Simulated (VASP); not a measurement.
# AgI (F-43m) in VASP: a series of runs

Runs on AgI. Level: LDA. Tasks: elastic constants.

Everything below comes from runs of VASP 6.6.1. Logs are shortened: lines on timing, memory, paths and dates and some standing lists are left out, and cuts for length are marked.

### Step 1. The cell of the first run

The structure is cubic, space group F-43m (No. 216). Conventional cell: a = 6.021 Å, b = 6.021 Å, c = 6.021 Å, α = 90.00°, β = 90.00°, γ = 90.00°. Within 3.4 Å of Ag (site symmetry -43m) lie 4 I at 2.61 Å. I (site symmetry -43m) has 4 Ag at 2.61 Å within 3.4 Å.

### Step 2. Elastic constants, LDA

Contents of INCAR:

```
PREC     = Accurate       # precision mode
ENCUT    = 500            # plane-wave cutoff, eV
EDIFF    = 1E-8           # SCF threshold, eV
ISMEAR   = 0              # smearing method
SIGMA    = 0.01           # smearing width, eV
LREAL    = False          # projectors in reciprocal space
LASPH    = True           # aspherical terms in the spheres
NELM     = 120            # most SCF steps
ALGO     = Normal         # electronic algorithm
ISIF     = 3              # what is computed and relaxed
LWAVE    = False          # write WAVECAR
LCHARG   = False          # write CHGCAR
GGA      = CA             # functional
NBANDS   = 16             # bands
IBRION   = 6              # ionic algorithm
NFREE    = 2            
POTIM    = 0.015          # step
NSW      = 1              # ionic steps
GGA_COMPAT= False
```

Contents of KPOINTS:

```
Automatic mesh
0
Gamma
  8 8 8
```

Contents of POSCAR:

```
AgI
1.0
    0.0000000000      3.0106410961      3.0106410961
    3.0106410961      0.0000000000      3.0106410961
    3.0106410961      3.0106410961      0.0000000000
Ag I
1 1
Direct
    0.0000000000      0.0000000000      0.0000000000
    0.7500000000      0.7500000000      0.7500000000
```

Potentials or basis: VASP PAW LDA potentials, release 64 (Ag, I).

Command:

```sh
> cat potpaw_LDA.64/Ag/POTCAR potpaw_LDA.64/I/POTCAR > POTCAR
> mpirun -np 1 vasp_std > vasp.out
```

OUTCAR:

```text
PREC = Accurate
   ENCUT = 500
   EDIFF = 1E-8
   ISMEAR = 0
   LREAL = False
   LASPH = True
   NELM = 120
   ISIF = 3
   GGA = CA
   IBRION = 6
   NFREE = 2
   POTIM = 0.015
   NSW = 1

 ion  position               nearest neighbor table
   1  0.000  0.000  0.000-   2 2.61   2 2.61   2 2.61   2 2.61
   2  0.750  0.750  0.750-   1 2.61   1 2.61   1 2.61   1 2.61

  LATTYP: Found a face centered cubic cell.
 ALAT       =     6.0212821922

  Lattice vectors:

 A1 = (   0.0000000000,   3.0106410961,   3.0106410961)
 A2 = (   3.0106410961,   0.0000000000,   3.0106410961)
 A3 = (   3.0106410961,   3.0106410961,   0.0000000000)

Analysis of symmetry for initial positions (statically):
=====================================================================
 Subroutine PRICEL returns:
 Original cell was already a primitive cell.

 Routine SETGRP: Setting up the symmetry group for a
 face centered cubic supercell.

 Subroutine GETGRP returns: Found 24 space group operations
 (whereof 24 operations were pure point group operations)
 out of a pool of 48 trial point group operations.

The static configuration has the point symmetry T_d .

Analysis of symmetry for dynamics (positions and initial velocities):
=====================================================================
 Subroutine PRICEL returns:
 Original cell was already a primitive cell.

 Routine SETGRP: Setting up the symmetry group for a
 face centered cubic supercell.

 Subroutine GETGRP returns: Found 24 space group operations
 (whereof 24 operations were pure point group operations)
 out of a pool of 48 trial point group operations.

The dynamic configuration has the point symmetry T_d .

 Subroutine INISYM returns: Found 24 space group operations
 (whereof 24 operations are pure point group operations),
 and found     1 'primitive' translations

----------------------------------------------------------------------------------------

                                     Primitive cell

  volume of cell :      54.5767

  direct lattice vectors                    reciprocal lattice vectors
     0.000000000  3.010641096  3.010641096    -0.166077584  0.166077584  0.166077584
     3.010641096  0.000000000  3.010641096     0.166077584 -0.166077584  0.166077584
     3.010641096  3.010641096  0.000000000     0.166077584  0.166077584 -0.166077584

  length of vectors
     4.257689470  4.257689470  4.257689470     0.287654814  0.287654814  0.287654814

  position of ions in fractional coordinates (direct lattice)
     0.000000000  0.000000000  0.000000000
     0.750000000  0.750000000  0.750000000

  ion indices of the primitive-cell ions
   primitive index   ion index
                 1           1
                 2           2

----------------------------------------------------------------------------------------

 KPOINTS: Automatic mesh

Automatic generation of k-mesh.
 Grid dimensions read from file:
 generate k-points for:    8    8    8

 Generating k-lattice:

  Cartesian coordinates                     Fractional coordinates (reciprocal lattice)
    -0.020759698  0.020759698  0.020759698     0.125000000  0.000000000  0.000000000
     0.020759698 -0.020759698  0.020759698     0.000000000  0.125000000  0.000000000
     0.020759698  0.020759698 -0.020759698     0.000000000  0.000000000  0.125000000

  Length of vectors
     0.035956852  0.035956852  0.035956852
[... 101 lines left out ...]
  free energy    TOTEN  =        -5.87426157 eV

  energy without entropy =       -5.87426157  energy(sigma->0) =       -5.87426157

------------------------ aborting loop because EDIFF is reached ----------------------------------------

  FORCE on cell =-STRESS in cart. coord.  units (eV):
  Direction    XX          YY          ZZ          XY          YZ          ZX
  --------------------------------------------------------------------------------------
  -------------------------------------------------------------------------------------
  Total        3.4032143      3.4032143      3.4032143      0.0000000      0.0000000      0.0000000
  in kB       99.9063133     99.9063133     99.9063133      0.0000000      0.0000000      0.0000000
  external PRESSURE =      99.9063133 kB  Pullay stress =       0.0000000 kB
[... 89 lines left out ...]
  FREE ENERGIE OF THE ION-ELECTRON SYSTEM (eV)
  ---------------------------------------------------
  free  energy   TOTEN  =        -5.8198984226 eV

  energy  without entropy=       -5.8198984226  energy(sigma->0) =       -5.81989842

[... ionic steps 4 to 14 ...]

--------------------------------------- Ionic step       15  -------------------------------------------

 number of electron      17.9999998 magnetization

------------------------ aborting loop because EDIFF is reached ----------------------------------------
[... 67 lines left out ...]
--------------------------------------- Ionic step       17  -------------------------------------------

 number of electron      17.9999994 magnetization

 Free energy of the ion-electron system (eV)
  ---------------------------------------------------
  ext. energy  EPLUGINS =         0.00000000
  ---------------------------------------------------
  free energy    TOTEN  =        -5.87357351 eV

  energy without entropy =       -5.87357351  energy(sigma->0) =       -5.87357351

 E-fermi :   5.9703     XC(G=0):  -9.8980

 val. band max:        5.8519350814   @ k =   0.0000   0.0000   0.0000
 cond. band min:       6.9655965919   @ k =   0.0000   0.0000   0.0000
 fundamental gap:      1.1136615106
 Fermi energy:         5.9703250614

 k-point     1 :       0.0000    0.0000    0.0000
  band No.  band energies     occupation
      1      -8.5205      2.00000
      2      -0.0663      2.00000
      3      -0.0431      2.00000
      4      -0.0192      2.00000
      5       1.4692      2.00000
      6       1.4697      2.00000
[... 433 lines left out ...]
      3       0.1643      2.00000
      4       0.4280      2.00000
      5       1.4140      2.00000
      6       1.5327      2.00000
[... 8 lines left out ...]
     15      16.4717      0.00000
     16      17.4910      0.00000

 [... further k-points ...]

------------------------ aborting loop because EDIFF is reached ----------------------------------------

  FORCE on cell =-STRESS in cart. coord.  units (eV):
  Direction    XX          YY          ZZ          XY          YZ          ZX
  --------------------------------------------------------------------------------------
  -------------------------------------------------------------------------------------
  Total        3.4032746      3.4065918      3.4065918      0.0000000     -0.1799195      0.0000000
  in kB       99.9080815    100.0054631    100.0054631      0.0000000     -5.2817986      0.0000000
  external PRESSURE =      99.9730026 kB  Pullay stress =       0.0000000 kB
[... 17 lines left out ...]
  FREE ENERGIE OF THE ION-ELECTRON SYSTEM (eV)
  ---------------------------------------------------
  free  energy   TOTEN  =        -5.8735735118 eV

  energy  without entropy=       -5.8735735118  energy(sigma->0) =       -5.87357351

 INTERNAL STRAIN TENSORS FROM STRAINED CELLS
 ============================================

 INTERNAL STRAIN TENSOR FOR ION    1 for displacements in x,y,z  (eV/Angst):
          X           Y           Z          XY          YZ          ZX
  --------------------------------------------------------------------------------
  x     0.00000     0.00000     0.00000     0.00000   -12.01236     0.00000
  y     0.00000     0.00000     0.00000    -0.00000     0.00000   -12.01218
  z     0.00000     0.00000    -0.00000   -12.01214     0.00000    -0.00000

 INTERNAL STRAIN TENSORS FROM DISPLACED ATOMS
 ============================================

 INTERNAL STRAIN TENSOR FOR ION    1 for displacements in x,y,z  (eV/Angst):
          X           Y           Z          XY          YZ          ZX
  --------------------------------------------------------------------------------
  x     0.00000    -0.00000    -0.00000     0.00000   -12.02300     0.00000
  y     0.00000    -0.00000     0.00000     0.00000     0.00000   -12.02300
  z     0.00000     0.00000     0.00000   -12.02300     0.00000     0.00000

 INTERNAL STRAIN TENSOR FOR ION    2 for displacements in x,y,z  (eV/Angst):
          X           Y           Z          XY          YZ          ZX
  --------------------------------------------------------------------------------
  x     0.00000     0.00000     0.00000     0.00000    12.00767     0.00000
  y     0.00000     0.00000     0.00000     0.00000     0.00000    12.00767
  z     0.00000     0.00000     0.00000    12.00767     0.00000     0.00000

 Eigenvectors and eigenvalues of the dynamical matrix
 ----------------------------------------------------

   1 f  =    5.058505 THz    31.783521 2PiTHz  168.733548 cm-1    20.920284 meV
             X         Y         Z           dx          dy          dz
      0.000000  0.000000  0.000000     0.735014    0.000000    0.000000
      4.515962  4.515962  4.515962    -0.678052    0.000000    0.000000
[... 21 lines left out ...]
   6 f/i=    0.001504 THz     0.009448 2PiTHz    0.050159 cm-1     0.006219 meV
             X         Y         Z           dx          dy          dz
      0.000000  0.000000  0.000000    -0.057530    0.479989    0.475453
      4.515962  4.515962  4.515962    -0.062363    0.520312    0.515395

--------------------------------------------------------------------------------------------------------

 ELASTIC MODULI CONTR FROM IONIC RELAXATION (kBar)
 Direction    XX          YY          ZZ          XY          YZ          ZX
 --------------------------------------------------------------------------------
 XX          -0.0000      0.0000      0.0000      0.0000      0.0000      0.0000
 YY           0.0000     -0.0000      0.0000      0.0000     -0.0000     -0.0000
 ZZ           0.0000      0.0000     -0.0000      0.0000     -0.0000      0.0000
 XY           0.0000      0.0000      0.0000   -694.2081      0.0000      0.0000
 YZ           0.0000     -0.0000     -0.0000      0.0000   -694.2081      0.0000
 ZX           0.0000     -0.0000      0.0000      0.0000      0.0000   -694.2081
 --------------------------------------------------------------------------------

 TOTAL ELASTIC MODULI (kBar)
 Direction    XX          YY          ZZ          XY          YZ          ZX
 --------------------------------------------------------------------------------
 XX         754.8666    808.4737    808.4737     -0.0000     -0.0000      0.0000
 YY         808.4737    754.8666    808.4737     -0.0000     -0.0000     -0.0000
 ZZ         808.4737    808.4737    754.8666     -0.0000     -0.0000     -0.0000
 XY          -0.0000     -0.0000     -0.0000    -34.2728     -0.0000      0.0000
 YZ          -0.0000     -0.0000     -0.0000     -0.0000    -34.2728      0.0000
 ZX           0.0000     -0.0000     -0.0000      0.0000      0.0000    -34.2728
 --------------------------------------------------------------------------------
```

It took 19 min on 1 thread of AMD EPYC 9755, shared host; peak memory 0.29 GiB.

Results:

```yaml
Elastic_constants_C11_C12_C44: 85, 91, -3 GPa
Voigt_bulk_modulus: 89 GPa
Highest_phonon_frequency_at_Γ_LO-TO_splitting_left_out: 169 cm⁻¹
```

Phonon frequencies in cm⁻¹ (negative: imaginary):
```tsv
q point	frequencies
(0.000, 0.000, 0.000)	0 0 0 169 169 169
```

Elastic tensor in Voigt notation (GPa, in the Cartesian axes of the cell as first typed):
```
85 91 91  0  0  0
91 85 91  0  0  0
91 91 85  0  0  0
 0  0  0 -3  0  0
 0  0  0  0 -3  0
 0  0  0  0  0 -3
```

Clamped-ion elastic tensor (GPa):
```
85 91 91  0  0  0
91 85 91  0  0  0
91 91 85  0  0  0
 0  0  0 66  0  0
 0  0  0  0 66  0
 0  0  0  0  0 66
```

Pressure term: the cell is under a pressure of 10.0 GPa, the mean of the first three numbers on OUTCAR's first "in kB" line. VASP's IBRION = 6 tables leave the pressure out of the nine constants of the upper-left block (C11, C12, …, C33). This is a convention, and it matters only for a stressed cell: the moduli and the test of stability need the slopes of stress against strain, which include it. So 10.0 GPa was added to those nine, and the others, such as C44, are unchanged. That makes C11 85 GPa in place of 75, and the Voigt bulk modulus 89 GPa in place of 79. The table in the OUTCAR excerpt is as VASP printed it.

Caveat: the cell is under stress, which shifts elastic constants; the elastic tensor has a negative eigenvalue, so either the cell is unstable as it stands or the mesh is too thin; spin-orbit coupling is left out, which moves the levels of the heavy elements.

### Step 3. Elastic constants, LDA

This run uses another cell than the first one, of 31.97 Å³/atom.

Contents of INCAR:

```
SYSTEM = AgI
PREC     = Accurate       ! precision mode
ENCUT    = 500            ! plane-wave cutoff, eV
EDIFF    = 1E-8           ! SCF threshold, eV
ISMEAR   = 0              ! smearing method
SIGMA    = 0.01           ! smearing width, eV
LREAL    = .False.        ! projectors in reciprocal space
LASPH    = .True.         ! aspherical terms in the spheres
NELM     = 120            ! most SCF steps
ALGO     = Normal         ! electronic algorithm
ISIF     = 3              ! what is computed and relaxed
LWAVE    = .False.        ! write WAVECAR
LCHARG   = .False.        ! write CHGCAR
IBRION   = 6              ! ionic algorithm
NFREE    = 2            
POTIM    = 0.015          ! step
NSW      = 1              ! ionic steps
GGA_COMPAT= .False.
```

Contents of KPOINTS:

```
regular mesh
0
Gamma
  8 8 8
  0 0 0
```

Contents of POSCAR:

```
AgI
1.0
    0.0000000000      3.1739511002      3.1739511002
    3.1739511002      0.0000000000      3.1739511002
    3.1739511002      3.1739511002      0.0000000000
Ag I
1 1
Direct
    0.0000000000      0.0000000000      0.0000000000
    0.7500000000      0.7500000000      0.7500000000
```

Potentials or basis: VASP PAW LDA potentials, release 64 (Ag, I).

Command:

```sh
> cat potpaw_LDA.64/Ag/POTCAR potpaw_LDA.64/I/POTCAR > POTCAR
> mpirun -np 1 vasp_std > vasp.out
```

It took 19 min on 1 thread of AMD EPYC 9755, shared host; peak memory 0.28 GiB.

The run converged. Its results:

* Elastic constants C11, C12, C44: 46, 39, 11 GPa
* Voigt bulk modulus: 41 GPa
* Highest phonon frequency at Γ, LO-TO splitting left out: 118 cm⁻¹

Phonon frequencies in cm⁻¹ (negative: imaginary):
| q point | frequencies |
| --- | --- |
| (0.000, 0.000, 0.000) | 0 0 0 118 118 118 |

Elastic tensor in Voigt notation (GPa, in the Cartesian axes of the cell as first typed):
```
46 39 39  0  0  0
39 46 39  0  0  0
39 39 46  0  0  0
 0  0  0 11  0  0
 0  0  0  0 11  0
 0  0  0  0  0 11
```

Clamped-ion elastic tensor (GPa):
```
46 39 39  0  0  0
39 46 39  0  0  0
39 39 46  0  0  0
 0  0  0 34  0  0
 0  0  0  0 34  0
 0  0  0  0  0 34
```

Caveat: spin-orbit coupling is left out, which moves the levels of the heavy elements.
